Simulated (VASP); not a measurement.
Set up this calculation in VASP 6.6.1, as the native input.

```yaml
Task: single point
Functional: LDA
Potentials_or_basis: VASP PAW LDA potentials, release 64 (S, Mo_sv)
Cutoff: 400 eV
k_mesh: 12 × 12 × 1
Occupations: gaussian, width 0.03 eV
Spin: no spin polarisation
Dipole_correction: yes
Further_INCAR_settings: ALGO = Normal; EDIFF = 1e-06; NBANDS = 20; NELMDL = -8
```

The structure of MoS2 lies in POSCAR:

```
MoS2
1.0
    3.1700000000      0.0000000000      0.0000000000
   -1.5850000000      2.7453005300      0.0000000000
    0.0000000000      0.0000000000     17.1200000000
S Mo
2 1
Direct
    0.6666670000      0.3333330000      0.4088785047
    0.6666670000      0.3333330000      0.5911214953
    0.3333330000      0.6666670000      0.5000000000
```

These files were run (other wordings do the same):

INCAR

```
  PREC = Accurate
  ENCUT = 400
  EDIFF = 1E-6
  ISMEAR = 0
  SIGMA = 0.03
  LREAL = F
  LASPH = T
  NELM = 120
  ALGO = Normal
  ISIF = 2
  LWAVE = F
  LCHARG = F
  LDIPOL = T
  IDIPOL = 3
  DIPOL = 0.5 0.5 0.500
  NBANDS = 20
  GGA_COMPAT = F
  NELMDL = -8
```

KPOINTS

```
regular mesh
0
Gamma
  12 12 1
```

Potentials or basis: VASP PAW LDA potentials, release 64 (S, Mo_sv).

The run is started by

```sh
$ cat potpaw_LDA.64/S/POTCAR potpaw_LDA.64/Mo_sv/POTCAR > POTCAR
$ mpirun -np 1 vasp_std > vasp.out
```

It gave:

| Property | Result |
| --- | --- |
| Largest force | 0.451 eV/Å |
| Band gap on the k mesh | 1.72 eV |

Run time: 26 s on 1 thread of Intel Xeon 8481C, on a shared host, peak memory 0.21 GiB.
